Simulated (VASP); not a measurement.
# SiB2 (P-3m1) in VASP: further runs

Runs on SiB2. Level: PBE. Tasks: relaxation of cell and atoms, single point.

All numbers are computed with VASP 6.6.1; they aren't measurements. Logs are shortened: lines on timing, memory, paths and dates and some standing lists are left out, and cuts for length are marked.

**1. The cell of the first run**

The structure is trigonal, space group P-3m1 (No. 164). The conventional cell has a = 2.522 Å, b = 2.522 Å, c = 6.191 Å, α = 90.00°, β = 90.00°, γ = 120.00°. Si (site symmetry -3m) has 6 Si at 2.52 Å and 6 B at 2.58 Å within 3.3 Å. B (site symmetry 3m) has 9 B at 2.42 to 2.52 Å and 3 Si at 2.58 Å within 3.2 Å.

The cell was generated, and may not be a known phase.

**2. Relaxation of cell and atoms, PBE**

The input, INCAR:

```
ALGO = Normal
EDIFF = 1E-6
EDIFFG = -0.08
ENCUT = 600
GGA = PE
IBRION = 2
ISIF = 3
ISMEAR = 0
LASPH = T
LCHARG = F
LREAL = F
LWAVE = F
NELM = 60
NSW = 36
PREC = Accurate
SIGMA = 0.2
```

The input, KPOINTS:

```
k-points
0
Gamma
  9 9 3
```

The input, POSCAR:

```
SiB2
1.0
    2.5219131700      0.0000000000      0.0000000000
   -1.2609565800      2.1840408700      0.0000000000
    0.0000000000      0.0000000000      6.1908937700
Si B
1 2
Direct
    0.0000000000      0.0000000000      0.0000000000
    0.3333333300      0.6666666700      0.6563705200
    0.6666666700      0.3333333300      0.3436294800
```

Potentials or basis: VASP PAW PBE potentials, release 64 (Si, B).

Command:

```console
$ cat potpaw_PBE.64/Si/POTCAR potpaw_PBE.64/B/POTCAR > POTCAR
$ mpirun -np 1 vasp_std > vasp.out
```

OUTCAR:

```text
EDIFF = 1E-6
   EDIFFG = -0.08
   ENCUT = 600
   GGA = PE
   IBRION = 2
   ISIF = 3
   ISMEAR = 0
   LASPH = T
   LREAL = F
   NELM = 60
   NSW = 36
   PREC = Accurate

 ion  position               nearest neighbor table
   1  0.000  0.000  0.000-   2 2.58   3 2.58   2 2.58   3 2.58   3 2.58   2 2.58
   2  0.333  0.667  0.656-   1 2.58   1 2.58   1 2.58
   3  0.667  0.333  0.344-   1 2.58   1 2.58   1 2.58

  LATTYP: Found a hexagonal cell.
 ALAT       =     2.5219131700
 C/A-ratio  =     2.4548401760

  Lattice vectors:

 A1 = (   2.5219131700,   0.0000000000,   0.0000000000)
 A2 = (  -1.2609565800,   2.1840408700,   0.0000000000)
 A3 = (   0.0000000000,   0.0000000000,   6.1908937700)

Analysis of symmetry for initial positions (statically):
=====================================================================
 Subroutine PRICEL returns:
 Original cell was already a primitive cell.

 Routine SETGRP: Setting up the symmetry group for a
 hexagonal supercell.

 Subroutine GETGRP returns: Found 12 space group operations
 (whereof 12 operations were pure point group operations)
 out of a pool of 24 trial point group operations.

The static configuration has the point symmetry D_3d.

Analysis of symmetry for dynamics (positions and initial velocities):
=====================================================================
 Subroutine PRICEL returns:
 Original cell was already a primitive cell.

 Routine SETGRP: Setting up the symmetry group for a
 hexagonal supercell.

 Subroutine GETGRP returns: Found 12 space group operations
 (whereof 12 operations were pure point group operations)
 out of a pool of 24 trial point group operations.

The dynamic configuration has the point symmetry D_3d.

 Subroutine INISYM returns: Found 12 space group operations
 (whereof 12 operations are pure point group operations),
 and found     1 'primitive' translations

----------------------------------------------------------------------------------------

                                     Primitive cell

  volume of cell :      34.0992

  direct lattice vectors                    reciprocal lattice vectors
     2.521913170  0.000000000  0.000000000     0.396524358  0.228933444  0.000000000
    -1.260956580  2.184040870  0.000000000     0.000000000  0.457866890  0.000000000
     0.000000000  0.000000000  6.190893770     0.000000000  0.000000000  0.161527566

  length of vectors
     2.521913170  2.521913166  6.190893770     0.457866889  0.457866890  0.161527566

  position of ions in fractional coordinates (direct lattice)
     0.000000000  0.000000000  0.000000000
     0.333333330  0.666666670  0.656370520
     0.666666670  0.333333330  0.343629480

  ion indices of the primitive-cell ions
   primitive index   ion index
                 1           1
                 2           2
                 3           3

----------------------------------------------------------------------------------------

 KPOINTS: k-points

Automatic generation of k-mesh.
 Grid dimensions read from file:
 generate k-points for:    9    9    3

 Generating k-lattice:

  Cartesian coordinates                     Fractional coordinates (reciprocal lattice)
     0.044058262  0.025437049  0.000000000     0.111111111 -0.000000000  0.000000000
     0.000000000  0.050874099  0.000000000     0.000000000  0.111111111  0.000000000
     0.000000000  0.000000000  0.053842522     0.000000000  0.000000000  0.333333333

  Length of vectors
     0.050874099  0.050874099  0.053842522

  Shift w.r.t. Gamma in fractional coordinates (k-lattice)
     0.000000000  0.000000000  0.000000000

 Subroutine IBZKPT returns following result:
 ===========================================

 Found     31 irreducible k-points:

 Following reciprocal coordinates:
            Coordinates               Weight
  0.000000  0.000000  0.000000      1.000000
  0.111111 -0.000000  0.000000      6.000000
  0.222222 -0.000000  0.000000      6.000000
  0.333333 -0.000000  0.000000      6.000000
  0.444444 -0.000000  0.000000      6.000000
  0.111111  0.111111  0.000000      6.000000
[... 16 lines left out ...]
  0.222222  0.111111  0.333333     12.000000
 -0.111111  0.333333  0.333333     12.000000
 [... further k-points ...]
   k-points           NKPTS =     31   k-points in BZ     NKDIM =     31   number of bands    NBANDS=      9
   number of dos      NEDOS =    301   number of ions     NIONS =      3
   total plane-waves  NPLWV =  20000
   dimension x,y,z NGX =    20 NGY =   20 NGZ =   50
   dimension x,y,z NGXF=    40 NGYF=   40 NGZF=  100
   ions per type =               1   2
   NGX,Y,Z   is equivalent  to a cutoff of  13.18, 13.18, 13.43 a.u.
   NGXF,Y,Z  is equivalent  to a cutoff of  26.37, 26.37, 26.85 a.u.
 SYSTEM =  unknown system
   PREC   = accura    normal or accurate (medium, high low for compatibility)
   ISTART =      0    job   : 0-new  1-cont  2-samecut
   ICHARG =      2    charge: 1-file 2-atom 10-const
   ISPIN  =      1    spin polarized calculation?
   LNONCOLLINEAR =      F non collinear calculations
   LSORBIT =      F    spin-orbit coupling
   LASPH  =      T    aspherical Exc in radial PAW
   ENCUT  =  600.0 eV  44.10 Ry    6.64 a.u.   5.04  5.04 12.36*2*pi/ulx,y,z
   NELM   =     60;   NELMIN=  2; NELMDL= -5     # of ELM steps
   EDIFF  = 0.1E-05   stopping-criterion for ELM
   LREAL  =      F    real-space projection
   EDIFFG = -.8E-01   stopping-criterion for IOM
   NSW    =     36    number of steps for IOM
   IBRION =      2    ionic relax: 0-MD 1-quasi-New 2-CG
   NFREE  =      1    steps in history (QN), initial steepest desc. (CG)
   ISIF   =      3    stress and relaxation
   ISYM   =      2    0-nonsym 1-usesym 2-fastsym
   POTIM  = 0.5000    time-step for ionic-motion
   TEBEG  =    0.0;   TEEND  =   0.0 temperature during run
   PSTRESS=    0.0 pullay stress
   NELECT =      10.0000    total number of electrons
   NUPDOWN=      -1.0000    fix difference up-down
   EMIN   =  10.00;   EMAX   =-10.00  energy-range for DOS
   EFERMI =   0.00;   METHOD = LEGACY
   ISMEAR =     0;   SIGMA  =   0.20  broadening in eV -4-tet -1-fermi 0-gaus
   EFERMI_NEDOS =   21; number of points for ismear=-14 and -15
   IALGO  =     38    algorithm
   IMIX   =      4    mixing-type and parameters
     AMIX     =   0.40;   BMIX     =  1.00
     AMIX_MAG =   1.60;   BMIX_MAG =  1.00
  volume/ion in A,a.u.               =      11.37        76.70
  Fermi-wavevector in a.u.,A,eV,Ry     =   1.087661  2.055381 16.095770  1.183006
  Thomas-Fermi vector in A             =   2.223825
   LORBIT       =      0    0 simple, 1 ext, 2 COOP (PROOUT), +10 PAW based schemes
   GGA     = PE    functional components
   LHFCALC =     F    Hartree Fock is set to
   AEXX    =    0.0000 exact exchange contribution
   IVDW    =     0    specifies the selected vdW correction
   LEPSILON=     F    determine dielectric tensor
   LRPA    =     F    only Hartree local field effects (RPA)
 conjugate gradient relaxation of ions
 non-spin polarized calculation
 Gauss-broadening in eV      SIGMA  =   0.20
  energy-cutoff  :      600.00
  volume of cell :       34.10
 maximum number of plane-waves:      1152
   NGX = 11   NGY = 11   NGZ = 25

--------------------------------------- Ionic step        1  -------------------------------------------

 number of electron      10.0000000 magnetization

 Free energy of the ion-electron system (eV)
  ---------------------------------------------------
  ext. energy  EPLUGINS =         0.00000000
  ---------------------------------------------------
  free energy    TOTEN  =       -13.39490963 eV

  energy without entropy =      -13.35808914  energy(sigma->0) =      -13.37649939

------------------------ aborting loop because EDIFF is reached ----------------------------------------

  FORCE on cell =-STRESS in cart. coord.  units (eV):
  Direction    XX          YY          ZZ          XY          YZ          ZX
  --------------------------------------------------------------------------------------
  -------------------------------------------------------------------------------------
  Total       -3.4759516     -3.4759516     -6.8949656     -0.0000000      0.0000000     -0.0000000
  in kB     -163.3202610   -163.3202608   -323.9652627     -0.0000004      0.0000000     -0.0000000
  external PRESSURE =    -216.8685948 kB  Pullay stress =       0.0000000 kB
[... 92 lines left out ...]
  FREE ENERGIE OF THE ION-ELECTRON SYSTEM (eV)
  ---------------------------------------------------
  free  energy   TOTEN  =       -14.5211425394 eV

  energy  without entropy=      -14.4967149864  energy(sigma->0) =      -14.50892876

 E-fermi :   8.5184     XC(G=0): -11.5870

 val. band max:        8.4291262709   @ k =   0.1111  -0.0000   0.3333
 cond. band min:       8.5779604381   @ k =   0.0000   0.2222   0.3333
 fundamental gap:      0.1488341672
 Fermi energy:         8.5184177065

 k-point     1 :       0.0000    0.0000    0.0000
  band No.  band energies     occupation
      1      -6.5604      2.00000
      2       2.6459      2.00000
      3       3.8857      2.00000
      4       8.6199      0.47319
      5       8.6199      0.47318
      6      11.4899      0.00000
      7      11.4899      0.00000
      8      16.4705      0.00000
      9      16.5597      0.00000
[... 265 lines left out ...]
 k-point    24 :      -0.1111    0.3333    0.3333
  band No.  band energies     occupation
      1      -3.8220      2.00000
      2      -0.4849      2.00000
      3       4.0683      2.00000
      4       5.6116      2.00000
      5       7.5367      2.00000
      6       9.4753      0.00000
      7      11.9703      0.00000
      8      14.3481      0.00000
      9      16.2349      0.00000

 [... further k-points ...]

[... ionic steps 4 to 24 ...]

--------------------------------------- Ionic step       25  -------------------------------------------

 number of electron      10.0000000 magnetization

------------------------ aborting loop because EDIFF is reached ----------------------------------------

  FORCE on cell =-STRESS in cart. coord.  units (eV):
  Direction    XX          YY          ZZ          XY          YZ          ZX
  --------------------------------------------------------------------------------------
  -------------------------------------------------------------------------------------
  Total        0.0883423      0.0883423      0.3862287      0.0000000     -0.0000000      0.0000000
  in kB        5.6044017      5.6044017     24.5022048      0.0000000     -0.0000000      0.0000000
  external PRESSURE =      11.9036694 kB  Pullay stress =       0.0000000 kB
[... 59 lines left out ...]
  energy  without entropy=      -17.6011076602  energy(sigma->0) =      -17.60301431

--------------------------------------- Ionic step       27  -------------------------------------------

 number of electron      10.0000000 magnetization

 Free energy of the ion-electron system (eV)
  ---------------------------------------------------
  ext. energy  EPLUGINS =         0.00000000
  ---------------------------------------------------
  free energy    TOTEN  =       -17.60602060 eV

  energy without entropy =      -17.60229184  energy(sigma->0) =      -17.60415622

 E-fermi :  10.1618     XC(G=0): -12.1115

 val. band max:        9.7757346992   @ k =   0.0000   0.0000   0.0000
 cond. band min:      10.2426283700   @ k =   0.0000   0.0000   0.3333
 fundamental gap:      0.4668936708
 Fermi energy:        10.1618463060

 k-point     1 :       0.0000    0.0000    0.0000
  band No.  band energies     occupation
      1      -6.2612      2.00000
      2       3.7298      2.00000
      3       5.8328      2.00000
      4       9.7757      1.99367
      5       9.7757      1.99367
      6      13.1622      0.00000
      7      13.1622      0.00000
      8      18.7379      0.00000
      9      18.7841      0.00000
[... 265 lines left out ...]
 k-point    24 :      -0.1111    0.3333    0.3333
  band No.  band energies     occupation
      1      -3.3005      2.00000
      2       0.4443      2.00000
      3       5.0370      2.00000
      4       6.6472      2.00000
      5       9.1511      2.00000
      6      11.3369      0.00000
      7      14.4058      0.00000
      8      15.9639      0.00000
      9      18.4230      0.00000

 [... further k-points ...]

------------------------ aborting loop because EDIFF is reached ----------------------------------------

  FORCE on cell =-STRESS in cart. coord.  units (eV):
  Direction    XX          YY          ZZ          XY          YZ          ZX
  --------------------------------------------------------------------------------------
  -------------------------------------------------------------------------------------
  Total       -0.0615526     -0.0615526      0.0250013     -0.0000000      0.0000000     -0.0000000
  in kB       -3.8720848     -3.8720848      1.5727578     -0.0000000      0.0000000     -0.0000000
  external PRESSURE =      -2.0571373 kB  Pullay stress =       0.0000000 kB
[... 18 lines left out ...]
  FREE ENERGIE OF THE ION-ELECTRON SYSTEM (eV)
  ---------------------------------------------------
  free  energy   TOTEN  =       -17.6060205991 eV

  energy  without entropy=      -17.6022918350  energy(sigma->0) =      -17.60415622

 reached required accuracy - stopping structural energy minimisation
```

Run time: 2.5 min. Hardware: 1 thread of Oxide Virtual Turin-like, shared host; peak memory 0.13 GiB.

Results:

```yaml
Free_energy: -17.6060 eV
Relaxed_volume: 8.49 Å³/atom
Relaxed_cell: a = 2.923 Å, b = 2.923 Å, c = 3.441 Å, α = 90.00°, β = 90.00°, γ = 120.00°
Space_group_after_relaxing_to_0.1_Å: P-3m1 (No. 164)
Energy_gained_by_relaxing: 1403.7 meV/atom
Ionic_steps: 27
Pressure_after_relaxing: -0.2 GPa
Largest_force_after_relaxing: 0.056 eV/Å
Band_gap_on_the_k_mesh: zero (bands 5 and 6 overlap by 6.53 eV)
```

Forces in eV/Å, atoms in the order of the input:
```
Si   0.000  0.000  0.000
B    0.000  0.000 -0.056
B    0.000  0.000  0.056
```

The path:
```
step  energy change (eV)  largest force (eV/Å)  pressure (GPa)  volume (Å³)
   1              0.0000                1.0698          -21.69        34.10
   2             -1.0159                1.5207           -5.22        27.02
   3             -1.1262                1.4668            7.43        25.04
   4             -1.5027                0.5644           20.01        24.01
   5             -1.6738                0.4836           34.77        23.28
   6             -2.0603                1.5288           63.32        21.57
   7             -0.5754                0.5776          148.45        17.08
   8             -2.3690                0.6935           70.47        20.70
   9             -2.4852                0.6414          101.23        19.00
  10             -1.9558                1.2758          122.53        18.07
  11             -2.4527                0.6873          104.71        18.84
  12             -2.5370                0.8890          102.03        18.89
  13             -2.5620                1.3512           95.53        19.00
  14             -2.5859                1.2845           97.45        18.97
  15             -2.7025                1.2394           92.52        19.15
  16             -3.0216                1.0947           78.59        19.73
  17             -3.5300                0.7915           54.53        20.91
  18             -4.0990                0.1848           18.78        23.40
  19             -3.9287                0.7618          -18.97        28.97
  20             -4.2024                0.2752           -1.61        25.64
  21             -4.2054                0.2190            0.72        25.33
  22             -4.2051                0.1939            1.82        25.19
  23             -4.2066                0.1745            1.69        25.21
  24             -4.2092                0.1159            1.31        25.24
  25             -4.2093                0.0972            1.19        25.26
  26             -4.2100                0.0864            0.83        25.31
  27             -4.2111                0.0562           -0.21        25.47
```

Final structure:
```
Si B
1.0
     2.92347    0.00000    0.00000
    -1.46174    2.53180    0.00000
     0.00000    0.00000    3.44098
Si B
1 2
Direct
  0.00000 0.00000 0.00000
  0.33333 0.66667 0.57177
  0.66667 0.33333 0.42823
```

Caveat: the volume moved by over 15 % at a fixed basis, so the end points are rough; the relaxation stopped at a loose force limit of 0.08 eV/Å, so its end isn't a converged minimum.

**3. Single point, PBE**

This run uses another cell than the first one, of 8.54 Å³/atom.

The input, INCAR:

```
SYSTEM = SiB2
PREC     = Accurate       ! precision mode
ENCUT    = 520            ! plane-wave cutoff, eV
EDIFF    = 1E-6           ! SCF threshold, eV
ISMEAR   = 0              ! smearing method
SIGMA    = 0.1            ! smearing width, eV
LREAL    = .FALSE.        ! projectors in reciprocal space
LASPH    = .TRUE.         ! aspherical terms in the spheres
NELM     = 80             ! most SCF steps
ALGO     = Fast           ! electronic algorithm
ISIF     = 2              ! what is computed and relaxed
LWAVE    = .FALSE.        ! write WAVECAR
LCHARG   = .FALSE.        ! write CHGCAR
GGA      = PE             ! functional
NBANDS   = 12             ! bands
```

The input, KPOINTS:

```
regular mesh
0
G
  12 12 10
  0 0 0
```

The input, POSCAR:

```
SiB2
1.0
    2.9098542336      0.0000000000      0.0000000000
   -1.4549271168      2.5200076877      0.0000000000
    0.0000000000      0.0000000000      3.4933627142
Si B
1 2
Direct
    0.0000000000      0.0000000000      0.0000000000
    0.3333333333      0.6666666667      0.5765232683
    0.6666666667      0.3333333333      0.4234767317
```

Potentials or basis: VASP PAW PBE potentials, release 64 (Si, B).

Command:

```console
$ cat potpaw_PBE.64/Si/POTCAR potpaw_PBE.64/B/POTCAR > POTCAR
$ mpirun -np 1 vasp_std > vasp.out
```

It took 67 s on 1 thread of Oxide Virtual Turin-like, shared host; peak memory 0.14 GiB.

Results (log left out):

* Free energy: -17.4466 eV
* Pressure: 0.0 GPa
* Largest force: 0.004 eV/Å
* Band gap on the k mesh: zero (bands 5 and 6 overlap by 9.85 eV)

Forces in eV/Å, atoms in the order of the input:
```
Si   0.000  0.000  0.000
B    0.000  0.000  0.004
B    0.000  0.000 -0.004
```

Levels at points of the mesh, in eV from the Fermi level:
| k point | band 3 | band 4 | band 5 | band 6 | band 7 | band 8 |
| --- | --- | --- | --- | --- | --- | --- |
| (0.00, 0.00, 0.00) | -4.24 | 0.31 | 0.31 | 3.73 | 3.73 | 9.37 |
| (0.50, 0.00, 0.00) | -3.31 | -1.88 | -1.56 | 1.05 | 1.37 | 3.09 |
| (0.00, 0.00, 0.50) | 0.92 | 0.92 | 4.65 | 5.48 | 5.48 | 7.20 |
| (0.50, 0.00, 0.50) | -7.53 | -7.24 | -2.28 | 2.61 | 3.49 | 4.46 |

The gap in the log of VASP goes by the Fermi energy; the results here count the filled bands.